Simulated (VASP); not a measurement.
A run of VASP 6.6.1:

File POSCAR:

```
W4C3
1.0
    1.4528808022      2.5164633669      0.0000000000
   -2.9057616045      0.0000000000      0.0000000000
    0.0000000000      0.0000000000     29.4472668913
W C
4 3
Direct
    0.0000000000      0.0000000000      0.2037540537
    0.0000000000      0.0000000000      0.2984864172
    0.0000000000      0.0000000000      0.3947666277
    0.0000000000      0.0000000000      0.4905146523
    0.6666666667      0.3333333333      0.2498502589
    0.6666666667      0.3333333333      0.3469459439
    0.6666666667      0.3333333333      0.4437671330
```

File INCAR.step1:

```
PREC = Accurate
ENCUT = 580
ISMEAR = 1
SIGMA = 0.1
LREAL = F
LASPH = T
NELM = 120
LDIPOL = T
IDIPOL = 3
DIPOL = 0.5 0.5 0.347
NBANDS = 43
GGA = PE
ALGO = Normal
EDIFF = 1E-5
LWAVE = T
LCHARG = F
GGA_COMPAT = F
NELMDL = -8
```

File INCAR.step2:

```
PREC = Accurate
ENCUT = 580
EDIFF = 1E-6
ISMEAR = 1
SIGMA = 0.1
LREAL = F
LASPH = T
NELM = 120
ALGO = Normal
ISIF = 2
LWAVE = F
LCHARG = T
LDIPOL = T
IDIPOL = 3
DIPOL = 0.5 0.5 0.347
METAGGA = R2SCAN
LMIXTAU = T
LUSE_VDW = T
IVDW_NL = 2
BPARAM = 11.95
CPARAM = 0.0093
LELF = T
LVHAR = T
LVACPOTAV = T
NBANDS = 43
ISTART = 1
GGA_COMPAT = F
```

KPOINTS

```
Automatic mesh
0
Gamma
  15 15 1
```

Potentials or basis: VASP PAW PBE potentials, release 64 (W_sv, C).

Command:

```console
$ cat potpaw_PBE.64/W_sv/POTCAR potpaw_PBE.64/C/POTCAR > POTCAR
$ cp INCAR.step1 INCAR
$ mpirun -np 1 vasp_std > vasp.out
$ cp INCAR.step2 INCAR
$ mpirun -np 1 vasp_std > vasp.out
```

Hardware: 1 thread of AMD EPYC 9R45 (Zen 5), on a shared host.

Problem. Estimate the wall time of this run.

Solution. It took 56 min on 1 thread of AMD EPYC 9R45 (Zen 5), on a shared host, peak memory 0.93 GiB. Counts: k points 27.
